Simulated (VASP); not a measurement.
Runs of VASP 6.6.1 on EuS. The structure is that of space group Fm-3m (No. 225), or close to it. The cells are those of the table. 

```tsv
level	U	cell	k mesh	cutoff (eV)	k mesh for the DOS	occupations for the DOS	grid for exact exchange (PRECFOCK)	share of exact exchange	screening parameter	gap on the mesh (eV)	pressure (GPa)	moment (μB)
r2SCAN	-	a = 4.184 Å, angles 60.0°, 2 atoms	8 × 8 × 8	800	-	-	-	-	-	none	-1.6	6.99
r2SCAN	-	a = 4.126 Å, angles 60.0°, 2 atoms	8 × 8 × 8	800	-	-	-	-	-	none	0.7	6.98
r2SCAN	-	a = 4.295 Å, angles 60.0°, 2 atoms	8 × 8 × 8	800	-	-	-	-	-	none	-4.8	7.00
PBEsol	-	a = 4.212 Å, angles 60.0°, 2 atoms	8 × 8 × 8	520	12 × 12 × 12	tetrahedron	-	-	-	-	-	(a)
PBEsol+U	Eu f U = 8.0 eV	a = 4.212 Å, angles 60.0°, 2 atoms	8 × 8 × 8	520	12 × 12 × 12	tetrahedron	-	-	-	-	-	7.00
r2SCAN	-	a = 4.268 Å, angles 60.0°, 2 atoms	8 × 8 × 8	800	-	-	-	-	-	none	-4.1	7.00
r2SCAN	-	a = 4.155 Å, angles 60.0°, 2 atoms	8 × 8 × 8	800	-	-	-	-	-	none	-0.5	6.98
PBEsol-based screened hybrid with 25 % exact exchange	-	a = 4.173 Å, angles 60.0°, 2 atoms	4 × 4 × 4	520	-	-	Normal	0.25	0.207 1/Å	(b)	-0.8	7.00
```

Alike in all rows: task single point; potentials or basis VASP PAW PBE potentials, release 64 (Eu, S); spin collinear, ferromagnetic start; smearing fermi-dirac 0.05 eV.

Q: Estimate the missing entries.

A: (a) 6.97; (b) 0.23.

Caveats: some runs use coarse meshes; the PAW data sets were made with another functional, which shifts forces and pressure a little; spin-orbit coupling is left out, which moves the levels of the heavy elements; a cell with one magnetic atom can't hold antiferromagnetic order, which such compounds often take; semilocal functionals describe open f shells poorly, which spoils levels, moments and volumes (at least some runs); the cell stands under tension (at least some runs).

A k mesh can miss the band edges, and the runs leave out spin-orbit coupling on Eu.

A gap of «none» marks levels without a gap at the run's occupations.

Time and hardware: 8 timed runs behind this (inputs of 2 atoms) took 4.1 to 29 min of wall time each (median 5.7 min), on one MPI rank of various AMD EPYC and Intel Xeon processors. Launch command: `mpirun -np 1 vasp_std > vasp.out`. The hosts were shared, so the times are rough.
